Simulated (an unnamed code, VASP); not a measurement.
K2F in VASP and in the unnamed code

```
K F
1.0
     0.00000    5.08591    5.08591
     5.08591    0.00000    5.08591
     5.08591    5.08591    0.00000
K F
4 2
Direct
  0.12500 0.12500 0.12500
  0.62500 0.12500 0.12500
  0.12500 0.62500 0.12500
  0.12500 0.12500 0.62500
  0.50000 0.50000 0.50000
  0.75000 0.75000 0.75000
```

Change from the starting cell: species swapped into the TmCo2 type (Fd-3m, No. 227).

Alike in both runs: task relaxation of cell and atoms; functional PBE; k mesh 6 × 6 × 6; occupations gaussian, width 0.1 eV; no spin polarisation.

|  | VASP | unnamed code |
| --- | --- | --- |
| version | VASP 6.6.1 | unnamed code |
| potentials or method | VASP PAW PBE potentials, release 64 (K_sv, F) | scalar-relativistic, plane waves, PAW |
| plane-wave cutoff (eV) | 600 | 420 |
| valence electrons in the cell | 50 | 50 |

VASP gave:

- gap on the k mesh at the Fermi level, each at its own relaxed structure (eV): none
- relaxed volume (Å³/atom): 45.51
- relaxed length of the cell vector where the two differ most in proportion (Å): 7.282

Task: Which values does the unnamed code return?

Result: gap on the k mesh at the Fermi level, each at its own relaxed structure (eV): none; relaxed volume (Å³/atom): 45.86; relaxed length of the cell vector where the two differ most in proportion (Å): 7.301.

A gap of «none» marks a metal or a gap that the smearing closes.

Time and hardware:

- unnamed code: 49 s of wall time on 1 thread of an Arm Neoverse V1, started by `dft run input.yaml --threads 1 --pin off --max-ram 2048MiB --backend cpu --events-out ev --progress --plain --runs-dir out`.

Each run was timed once on a shared host, so it is rough. The unnamed code's time covers its whole relaxation, of 6 steps. The unnamed code was a development build. These times show the scale of the cost.
